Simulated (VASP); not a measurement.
## V: electric field gradients with PBE

The system is V.

```
CELL_PARAMETERS angstrom
2.63839 0.00000 0.00000
-1.31920 2.28491 0.00000
0.00000 0.00000 4.73432
ATOMIC_POSITIONS crystal
V 0.33333 0.66667 0.25000
V 0.66667 0.33333 0.75000
```

This isn't the form of V at room conditions, which is bcc.

```json
{
 "Program": "VASP 6.6.1",
 "Task": "electric field gradients",
 "Functional": "PBE",
 "Potentials or basis": "VASP PAW PBE potentials, release 64 (V_sv)",
 "Cutoff": "520 eV",
 "k mesh": "18 × 18 × 10",
 "Occupations": "fermi-dirac, width 0.08 eV",
 "Spin": "collinear spin, ferromagnetic start",
 "Starting moments": "[1.5, 1.5] μB",
 "Dipole correction": "no",
 "Further INCAR settings": "ALGO = Normal; EDIFF = 1e-08; NBANDS = 24"
}
```

```yaml
Pressure: -4.6 GPa
Band_gap_on_the_k_mesh: zero (filled and empty bands overlap)
Net_moment: 0.00 μB per cell
Largest_electric_field_gradient_by_atom: V -6.2 V/Å²
Valence_electrons_inside_the_program's_atomic_spheres: V 11.58
```

Levels at points of the mesh, in eV from the Fermi level:
Spin up:
```tsv
k point	band 9	band 10	band 11	band 12	band 13	band 14	band 15	band 16	band 17	band 18
(0.00, 0.00, 0.00)	-6.78	-3.35	-0.49	-0.19	0.31	0.31	0.63	0.63	1.72	1.72
(0.50, 0.00, 0.00)	-2.82	-2.78	-2.58	-0.30	-0.27	0.30	0.56	2.86	3.33	3.44
(0.00, 0.00, 0.50)	-5.03	-5.03	-0.94	-0.94	0.34	0.34	0.34	0.34	2.39	2.39
(0.50, 0.00, 0.50)	-3.14	-3.14	-1.70	-1.70	1.52	1.52	1.57	1.57	3.39	3.39
```
Spin down:
```
           k point  band 11  band 12  band 13  band 14  band 15  band 16
(0.00, 0.00, 0.00)    -0.49    -0.19     0.31     0.31     0.63     0.63
(0.50, 0.00, 0.00)    -2.58    -0.30    -0.27     0.30     0.56     2.86
(0.00, 0.00, 0.50)    -0.94    -0.94     0.34     0.34     0.34     0.34
(0.50, 0.00, 0.50)    -1.70    -1.70     1.52     1.52     1.57     1.57
```

Electric field gradients, principal values (V/Å²):
```csv
atom,least,middle,greatest (by size)
1 V,3.101,3.109,-6.210
2 V,3.101,3.109,-6.210
```

Wall time 4.8 min on 1 thread of Intel Xeon 8481C (shared host), peak memory 0.31 GiB.

Caveat: the cell stands under tension; the moments typed at the start vanished in this run; without QUAD_EFG the Cq values of the log hold for a quadrupole moment of 1 mb, not for the nuclei.
